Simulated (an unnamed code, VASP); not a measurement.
## MgO: VASP beside the unnamed code

File INCAR:

```
SYSTEM = MgO
PREC = Accurate
ENCUT = 520
EDIFF = 1E-6
ISMEAR = 0
SIGMA = 0.05
LREAL = .FALSE.
LASPH = .TRUE.
NELM = 60
ALGO = Normal
ISIF = 2
LWAVE = .FALSE.
LCHARG = .FALSE.
GGA = PE
NBANDS = 36
```

File KPOINTS:

```
Automatic mesh
0
G
  7 7 2
  0 0 0
```

File POSCAR:

```
MgO
1.0
   -3.5213164963      0.0000000000      0.0000000000
   -1.7606582481     -3.0495495406      0.0000000000
   -0.1467215207     -0.2541291284     12.7181472718
Mg O
6 6
Direct
    0.6666666667      0.6597208333      0.0833500000
    0.6666666667      0.6319430556      0.4166833333
    0.6666666667      0.6041652778      0.7500166667
    0.3333333333      0.2569430556      0.9166833333
    0.3333333333      0.3124986111      0.2500166667
    0.3333333333      0.2847208333      0.5833500000
    0.6666666667      0.5902763889      0.9166833333
    0.6666666667      0.6458319444      0.2500166667
    0.6666666667      0.6180541667      0.5833500000
    0.3333333333      0.3263875000      0.0833500000
    0.3333333333      0.2986097222      0.4166833333
    0.3333333333      0.2708319444      0.7500166667
```

Input for the unnamed code:

```yaml
crystal:
  lattice:
    - [-3.5213164963, 0.0, 0.0]
    - [-1.7606582481, -3.0495495406, 0.0]
    - [-0.1467215207, -0.2541291284, 12.7181472718]
  atoms:
    - { symbol: Mg, position: [0.6666666667, 0.6597208333, 0.08335] }
    - { symbol: Mg, position: [0.6666666667, 0.6319430556, 0.4166833333] }
    - { symbol: Mg, position: [0.6666666667, 0.6041652778, 0.7500166667] }
    - { symbol: Mg, position: [0.3333333333, 0.2569430556, 0.9166833333] }
    - { symbol: Mg, position: [0.3333333333, 0.3124986111, 0.2500166667] }
    - { symbol: Mg, position: [0.3333333333, 0.2847208333, 0.58335] }
    - { symbol: O, position: [0.6666666667, 0.5902763889, 0.9166833333] }
    - { symbol: O, position: [0.6666666667, 0.6458319444, 0.2500166667] }
    - { symbol: O, position: [0.6666666667, 0.6180541667, 0.58335] }
    - { symbol: O, position: [0.3333333333, 0.3263875, 0.08335] }
    - { symbol: O, position: [0.3333333333, 0.2986097222, 0.4166833333] }
    - { symbol: O, position: [0.3333333333, 0.2708319444, 0.7500166667] }
basis:
  ecutwfc: 520.0
kpoints:
  mp_grid: { grid: [7, 7, 2] }
hamiltonian:
  xc: pbe
  pseudopotentials: { kind: paw, paw: { folder: soft_1 } }
scf:
  occupations: { method: gaussian, width: 0.05 }
output:
  forces: true
  stress: true
  eigenvalues: true
```

Alike in both runs: task single point; functional PBE; k mesh 7 × 7 × 2; occupations gaussian, width 0.05 eV; no spin polarisation.

|  | VASP | unnamed code |
| --- | --- | --- |
| version | VASP 6.6.1 | unnamed code |
| potentials or method | VASP PAW PBE potentials, release 64 (Mg, O) | scalar-relativistic, plane waves, PAW |
| plane-wave cutoff (eV) | 520 | 520 |
| valence electrons in the cell | 48 | 96 |

|  | VASP | unnamed code | unnamed code less VASP |
| --- | --- | --- | --- |
| gap on the k mesh at the Fermi level (eV) | 3.20 | 3.22 | +0.021 |
| least direct gap on the mesh (eV) | 3.20 | 3.22 | +0.021 |
| pressure (GPa) | -0.6 | 0.0 | +0.56 |
| traceless stress, the component that is largest in VASP (GPa) | 2.19 | 2.18 | -0.018 |
| rms of the force components (eV/Å) | 0.162 | 0.160 | -0.0016 |

Atom by atom the forces differ by 0.002 eV/Å (rms over components). VASP's potentials hold 48 valence electrons a cell and the unnamed code's 96, so a difference there can come from the potentials and not from the codes.

Time and hardware:

- unnamed code: 29 s of wall time on 2 threads of an Arm Neoverse N1, started by `dft run input.yaml --threads 2 --pin off --max-ram 4096MiB --backend cpu --events-out ev --progress --plain --runs-dir out`.

Each time is that of a single run on a shared host, so it is rough. A run may also have computed things that aren't shown. The unnamed code was a development build. These times show the scale of the cost.
